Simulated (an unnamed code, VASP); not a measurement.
# One calculation of MgSc2C2, two programs

```
Mg Sc C
1.0
    -2.15617    2.15617    5.58399
     2.15617   -2.15617    5.58399
     2.15617    2.15617   -5.58399
Mg Sc C
1 2 2
Direct
  0.00000 0.00000 0.00000
  0.75000 0.25000 0.50000
  0.25000 0.75000 0.50000
  0.81446 0.81446 0.00000
  0.18554 0.18554 0.00000
```

Change from the starting cell: species swapped into the BaZn2P2 type (I4/mmm, No. 139).

Alike in both runs: functional PBE; k mesh 12 × 12 × 12; occupations gaussian, width 0.1 eV; no spin polarisation.

The unnamed code relaxed the structure, and its values are those at the end. VASP's run is a single point on that final structure, the one shown.

|  | VASP | unnamed code |
| --- | --- | --- |
| version | VASP 6.6.1 | unnamed code |
| potentials or method | VASP PAW PBE potentials, release 64 (Mg, Sc_sv, C) | scalar-relativistic, plane waves, PAW |
| plane-wave cutoff (eV) | 520 | 420 |
| valence electrons in the cell | 32 | 40 |

The unnamed code gave:

- gap on the k mesh at the Fermi level (eV): 1.12
- least direct gap on the mesh (eV): 1.30
- pressure (GPa): 0.0
- rms of the force components (eV/Å): 0.001

Q: What did VASP give for the same quantities?

A: gap on the k mesh at the Fermi level (eV): 1.12; least direct gap on the mesh (eV): 1.29; pressure (GPa): 0.3; rms of the force components (eV/Å): 0.010.

VASP's potentials hold 32 valence electrons a cell and the unnamed code's 40, so a difference there can come from the potentials and not from the codes.

Cost of the runs:

|  | unnamed code | VASP |
| --- | --- | --- |
| wall time | 13 min | not given |
| run on | 1 thread | 1 core |
| processor | Arm Neoverse N1 | Intel Xeon 8259CL |
| launch command | `dft run input.yaml --threads 1 --pin off --max-ram 2560MiB --backend cpu --events-out ev --progress --plain --runs-dir out` | `mpirun -np 1 vasp_std > vasp.out` |

Each time is that of a single run on a host shared with other jobs, which can slow it. The unnamed code's time covers its whole relaxation, of 17 steps. The unnamed code was a development build.
